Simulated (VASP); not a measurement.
# Rh in VASP: notebook, part 2 of 2

VASP 6.6.1.

**4. Electric field gradients, PBE (xy shear strain of -3 %)**

INCAR

```
PREC = Accurate
ENCUT = 520
EDIFF = 1E-8
ISMEAR = -1
SIGMA = 0.05
LREAL = False
LASPH = True
NELM = 100
ALGO = Normal
ISIF = 2
LWAVE = False
LCHARG = False
GGA = PE
LEFG = True
NBANDS = 14
```

KPOINTS

```
regular mesh
0
Gamma
  16 16 16
```

POSCAR

```
Rh
1.0
   -0.0287293226      1.9152881739      1.9152881739
    1.9152881739     -0.0287293226      1.9152881739
    1.8865588513      1.8865588513      0.0000000000
Rh
1
Direct
    0.0000000000      0.0000000000      0.0000000000
```

Potentials or basis: VASP PAW PBE potentials, release 64 (Rh_pv).

Started as:

```
$ cat potpaw_PBE.64/Rh_pv/POTCAR > POTCAR
$ mpirun -np 1 vasp_std > vasp.out
```

OUTCAR:

```text
PREC = Accurate
   ENCUT = 520
   EDIFF = 1E-8
   ISMEAR = -1
   LREAL = False
   LASPH = True
   NELM = 100
   ISIF = 2
   GGA = PE

 ion  position               nearest neighbor table
   1  0.000  0.000  0.000-

  LATTYP: Found a body centered orthorhombic cell.
 ALAT       =     2.6679971137
 B/A-ratio  =     1.0304568528
 C/A-ratio  =     1.4357498095

  Lattice vectors:

 A1 = (   0.0287293226,  -1.9152881739,  -1.9152881739)
 A2 = (  -0.0287293226,   1.9152881739,  -1.9152881739)
 A3 = (   1.9152881739,  -0.0287293226,   1.9152881739)

Analysis of symmetry for initial positions (statically):
=====================================================================
 Subroutine PRICEL returns:
 Original cell was already a primitive cell.

 Routine SETGRP: Setting up the symmetry group for a
 body centered orthorhombic supercell.

 Subroutine GETGRP returns: Found  8 space group operations
 (whereof  8 operations were pure point group operations)
 out of a pool of  8 trial point group operations.

The static configuration has the point symmetry D_2h.

Analysis of symmetry for dynamics (positions and initial velocities):
=====================================================================
 Subroutine PRICEL returns:
 Original cell was already a primitive cell.

 Routine SETGRP: Setting up the symmetry group for a
 body centered orthorhombic supercell.

 Subroutine GETGRP returns: Found  8 space group operations
 (whereof  8 operations were pure point group operations)
 out of a pool of  8 trial point group operations.

The dynamic configuration has the point symmetry D_2h.
[... 154 lines left out ...]
      2     -34.8271      2.00000
      3     -34.8230      2.00000
      4       3.7125      2.00000
      5       8.3641      2.00000
      6       8.5105      2.00000
      7       8.7177      2.00000
      8      10.5609      2.00000
      9      10.5676      2.00000
     10      27.5097      0.00000
     11      32.1122      0.00000
     12      32.3931      0.00000
     13      32.8750      0.00000
     14      33.3486      0.00000
[... 377 lines left out ...]
      1     -34.8877      2.00000
      2     -34.8474      2.00000
      3     -34.8283      2.00000
      4       4.1026      2.00000
      5       8.2033      2.00000
      6       8.6421      2.00000
      7       8.8514      2.00000
      8      10.4103      2.00000
      9      10.6185      2.00000
     10      28.0062      0.00000
     11      30.8698      0.00000
     12      32.1134      0.00000
     13      32.9131      0.00000
     14      34.1334      0.00000

 [... further k-points ...]
[... 5 lines left out ...]
  --------------------------------------------------------------------------------------
  -------------------------------------------------------------------------------------
  Total        0.0415167      0.0415167      0.0039905      0.4884130      0.0000000      0.0000000
  in kB        4.7347633      4.7347633      0.4550957     55.7010147      0.0000000      0.0000000
  external PRESSURE =       3.3082074 kB  Pullay stress =       0.0000000 kB

 VOLUME and BASIS-vectors are now :
 -----------------------------------------------------------------------------
  energy-cutoff  :      520.00
  volume of cell :       14.05
      direct lattice vectors                 reciprocal lattice vectors
    -0.028729323  1.915288174  1.915288174    -0.257199331  0.257199331  0.261057321
     1.915288174 -0.028729323  1.915288174     0.257199331 -0.257199331  0.261057321
     1.886558851  1.886558851  0.000000000     0.265032813  0.265032813 -0.261057321

 POSITION                                       TOTAL-FORCE (eV/Angst)
 -----------------------------------------------------------------------------------
      0.00000      0.00000      0.00000         0.000000     -0.000000      0.000000
 -----------------------------------------------------------------------------------
    total drift:                                0.000000     -0.000000      0.000000

  FREE ENERGIE OF THE ION-ELECTRON SYSTEM (eV)
  ---------------------------------------------------
  free  energy   TOTEN  =        -7.2566936182 eV

  energy  without entropy=       -7.2441941061  energy(sigma->0) =       -7.25044386

 Electric field gradients (V/A^2)
---------------------------------------------------------------------
 ion       V_xx      V_yy      V_zz      V_xy      V_xz      V_yz
---------------------------------------------------------------------
   1       0.176     0.176    -0.353    -2.199    -0.000    -0.000
---------------------------------------------------------------------

 Electric field gradients after diagonalization (V/A^2)
 (convention: |V_zz| > |V_xx| > |V_yy|)
----------------------------------------------------------------------
 ion       V_xx      V_yy      V_zz     asymmetry (V_yy - V_xx)/ V_zz
----------------------------------------------------------------------
   1      -2.022    -0.353     2.375       0.703
----------------------------------------------------------------------

           NMR quadrupolar parameters

 Cq : quadrupolar parameter    Cq=e*Q*V_zz/h
 eta: asymmetry parameters     (V_yy - V_xx)/ V_zz
 Q  : nuclear electric quadrupole moment in mb (millibarn)
----------------------------------------------------------------------
 ion       Cq(MHz)       eta       Q (mb)
----------------------------------------------------------------------
   1       0.006       0.703       1.000
----------------------------------------------------------------------
```

OSZICAR:

```text
N       E                     dE             d eps       ncg     rms          rms(c)
DAV:   1     0.120205354834E+03    0.12021E+03   -0.88312E+03 17410   0.114E+03
DAV:   2    -0.617863813417E+01   -0.12638E+03   -0.12085E+03 19188   0.340E+02
DAV:   3    -0.774953534199E+01   -0.15709E+01   -0.15683E+01 20934   0.417E+01
DAV:   4    -0.775548026426E+01   -0.59449E-02   -0.59446E-02 19998   0.263E+00
DAV:   5    -0.775553395112E+01   -0.53687E-04   -0.53686E-04 20580   0.221E-01    0.962E+00
DAV:   6    -0.727455419823E+01    0.48098E+00   -0.84098E-01 18462   0.125E+01    0.330E+00
DAV:   7    -0.726002087272E+01    0.14533E-01   -0.16555E-02 20082   0.150E+00    0.160E+00
DAV:   8    -0.725681609601E+01    0.32048E-02   -0.32474E-03 18576   0.762E-01    0.176E-01
DAV:   9    -0.725669148972E+01    0.12461E-03   -0.10266E-04 18630   0.140E-01    0.117E-02
DAV:  10    -0.725669370609E+01   -0.22164E-05   -0.30209E-06 20094   0.209E-02    0.261E-03
DAV:  11    -0.725669372234E+01   -0.16249E-07   -0.25406E-07 19794   0.674E-03    0.104E-03
DAV:  12    -0.725669361029E+01    0.11205E-06   -0.12089E-08 12834   0.157E-03    0.267E-04
DAV:  13    -0.725669361825E+01   -0.79576E-08   -0.61356E-10  9054   0.350E-04
   1 F= -.72566936E+01 E0= -.72504439E+01  d E =-.124995E-01
```

Run time: 2.2 min. Hardware: 1 thread of Intel Xeon 8259CL, shared host; peak memory 0.22 GiB.

Results:

- Free energy: -7.2567 eV
- Pressure: 0.3 GPa
- Band gap on the k mesh: zero (an odd number of electrons rules out a gap without spin polarisation)
- Largest electric field gradient by atom: Rh +2.4 V/Å²

Stress tensor (GPa, compression positive):
```
0.47 5.57 0.00
5.57 0.47 0.00
0.00 0.00 0.05
```

Electric field gradients, principal values (V/Å²):
```
atom   least  middle  greatest (by size)
1 Rh  -0.353  -2.022               2.375
```

Caveat: the cell differs from its parent crystal (xy shear strain of -3 %); without QUAD_EFG the Cq values of the log hold for a quadrupole moment of 1 mb, not for the nuclei.
